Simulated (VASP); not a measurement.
Here is a VASP 6.6.1 calculation.

Contents of POSCAR:

```
N
1.0
   15.0000000000      0.0000000000      0.0000000000
    0.0000000000     15.5000000000      0.0000000000
    0.0000000000      0.0000000000     16.0000000000
N
2
Direct
    0.5018433300      0.4990231018      0.4658994398
    0.4981566700      0.5009768982      0.5341005602
```

File INCAR.step1:

```
SYSTEM = N
PREC = Accurate
ENCUT = 520
ISMEAR = 0
SIGMA = 0.005
LREAL = .FALSE.
LASPH = .TRUE.
NELM = 80
ISYM = 0
NBANDS = 12
GGA = PE
ALGO = Normal
EDIFF = 1E-4
LWAVE = .TRUE.
LCHARG = .FALSE.
```

Contents of INCAR.step2:

```
SYSTEM = N
PREC = Accurate
ENCUT = 520
EDIFF = 1E-6
ISMEAR = 0
SIGMA = 0.005
LREAL = .FALSE.
LASPH = .TRUE.
NELM = 80
ALGO = Normal
ISIF = 2
LWAVE = .FALSE.
LCHARG = .FALSE.
METAGGA = R2SCAN
LMIXTAU = .TRUE.
ISYM = 0
NBANDS = 12
ISTART = 1
```

KPOINTS

```
Automatic mesh
0
G
  1 1 1
  0 0 0
```

Potentials or basis: VASP PAW PBE potentials, release 64 (N).

The run is started by

```console
$ cat potpaw_PBE.64/N/POTCAR > POTCAR
$ cp INCAR.step1 INCAR
$ mpirun -np 1 vasp_gam > vasp.out
$ cp INCAR.step2 INCAR
$ mpirun -np 1 vasp_gam > vasp.out
```

Predict the gap between the frontier levels.

9.09 eV.

Predict the largest force.

2.314 eV/Å.

Forces in eV/Å, atoms in the order of the input:
```
N    0.116 -0.063 -2.310
N   -0.116  0.063  2.310
```

Caveat: the standard files for N, O and F lose accuracy on very short bonds; the PAW data sets were made with another functional, which shifts forces and pressure a little.

Timing: the r2SCAN single point behind this (2 atoms in its input) took 18 min of wall time on one MPI rank of Intel Xeon Platinum 8259CL (Skylake/Cascade Lake). The host was shared, so the time is rough.
